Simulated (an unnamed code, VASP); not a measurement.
**LiSe3 in VASP and in the unnamed code**

```
Li Se
1.0
     5.67659   -3.45910    0.00000
     5.67659    3.45910    0.00000
     0.00000    0.00000   10.16074
Li Se
4 12
Direct
  0.00006 0.65325 0.75000
  0.34675 0.99994 0.75000
  0.99994 0.34675 0.25000
  0.65325 0.00006 0.25000
  0.96458 0.29571 0.63767
  0.36025 0.63975 0.63630
  0.70429 0.03542 0.63767
  0.63975 0.36025 0.36370
  0.03542 0.70429 0.36233
  0.29571 0.96458 0.36233
  0.63975 0.36025 0.13630
  0.03542 0.70429 0.13767
  0.29571 0.96458 0.13767
  0.96458 0.29571 0.86233
  0.36025 0.63975 0.86370
  0.70429 0.03542 0.86233
```

Alike in both runs: functional PBE; k mesh 3 × 3 × 4; occupations gaussian, width 0.1 eV; no spin polarisation.

The unnamed code relaxed the structure, and its values are those at the end. VASP's run is a single point on that final structure, the one shown.

```csv
,VASP,unnamed code
version,VASP 6.6.1,unnamed code
potentials or method,"VASP PAW PBE potentials, release 64 (Li_sv, Se)","scalar-relativistic, plane waves, PAW"
plane-wave cutoff (eV),520,420
valence electrons in the cell,84,204
```

|  | VASP | unnamed code | unnamed code less VASP |
| --- | --- | --- | --- |
| gap on the k mesh at the Fermi level (eV) | none | none | - |
| rms of the force components (eV/Å) | 0.019 | 0.005 | -0.0142 |

A gap of «none» marks a metal or a gap that the smearing closes. VASP's potentials hold 84 valence electrons a cell and the unnamed code's 204, so a difference there can come from the potentials and not from the codes.

Noted on VASP's run: the cutoff is under 1.25 times that of the potentials, so the pressure is a little rough.

Cost of the runs:

- unnamed code: 11 min of wall time on 1 thread of an Intel Xeon at 2.7 GHz, started by `dft run input.yaml --threads 1 --pin off --max-ram 2560MiB --backend cpu --events-out ev --progress --plain --runs-dir out`.

Each run was timed once on a shared host, so it is rough. The unnamed code's time covers its whole relaxation, of 24 steps. The unnamed code was a development build. These times show the scale of the cost.
